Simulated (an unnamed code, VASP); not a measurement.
## One calculation of CaF2, two programs

INCAR

```
SYSTEM = CaF2
PREC = Accurate
ENCUT = 600
EDIFF = 1E-6
ISMEAR = -1
SIGMA = 0.05
LREAL = .False.
LASPH = .True.
NELM = 120
ALGO = Normal
ISIF = 2
LWAVE = .False.
LCHARG = .False.
GGA = CA
NBANDS = 19
GGA_COMPAT = .False.
```

File KPOINTS:

```
Automatic mesh
0
Gamma
  8 8 8
  0 0 0
```

The input POSCAR:

```
CaF2
1.0
    0.0000000000      2.7845626180      2.7845626180
    2.7845626180      0.0000000000      2.7845626180
    2.7845626180      2.7845626180      0.0000000000
Ca F
1 2
Direct
    0.0000000000      0.0000000000      0.0000000000
    0.7500000000      0.7500000000      0.7500000000
    0.2500000000      0.2500000000      0.2500000000
```

input.yaml

```yaml
crystal:
  lattice:
    - [0.0, 2.784562618, 2.784562618]
    - [2.784562618, 0.0, 2.784562618]
    - [2.784562618, 2.784562618, 0.0]
  atoms:
    - { symbol: Ca, position: [0.0, 0.0, 0.0] }
    - { symbol: F, position: [0.75, 0.75, 0.75] }
    - { symbol: F, position: [0.25, 0.25, 0.25] }
kpoints:
  mp_grid: { grid: [8, 8, 8] }
scf:
  occupations: { method: fermi_dirac, width: 0.05 }
hamiltonian:
  xc: lda
  pseudopotentials: { kind: all_electron, lapw: { basis_error: 0.002 } }
output:
  forces: true
  stress: true
  eigenvalues: true
```

Change from the starting cell: volume scaled by 1.06.

Alike in both runs: task single point; functional LDA; k mesh 8 × 8 × 8; occupations fermi-dirac, width 0.05 eV; no spin polarisation.

```csv
,VASP,unnamed code
version,VASP 6.6.1,unnamed code
potentials or method,"VASP PAW LDA potentials, release 64 (Ca_sv, F), cutoff 600 eV","all-electron LAPW, scalar-relativistic"
```

VASP gave:

| Quantity | Value |
| --- | --- |
| gap on the k mesh at the Fermi level (eV) | 6.58 |
| least direct gap on the mesh (eV) | 6.83 |
| pressure (GPa) | -9.8 |

Problem. What did the unnamed code give for the same quantities?

Solution. gap on the k mesh at the Fermi level (eV): 6.58; least direct gap on the mesh (eV): 6.83; pressure (GPa): -10.0.

LDA's correlation is that of Perdew and Zunger in VASP and of Perdew and Wang (1992) in the unnamed code. The unnamed code ran all-electron here, and VASP with PAW potentials.

Cost of the runs:

|  | VASP | unnamed code |
| --- | --- | --- |
| wall time | not given | 5.5 s |
| run on | 1 core | 2 threads |
| processor | Intel Xeon 8259CL | AMD EPYC 7R43 (Zen 3) |
| launch command | `mpirun -np 1 vasp_std > vasp.out` | `dft run input.yaml --threads 2 --pin off --max-ram 6144MiB --backend cpu --events-out ev --progress --plain --runs-dir out` |

Each time is that of a single run on a host shared with other jobs, which can slow it. A run may also have computed things that aren't shown. The unnamed code was a development build. These times show the scale of the cost.
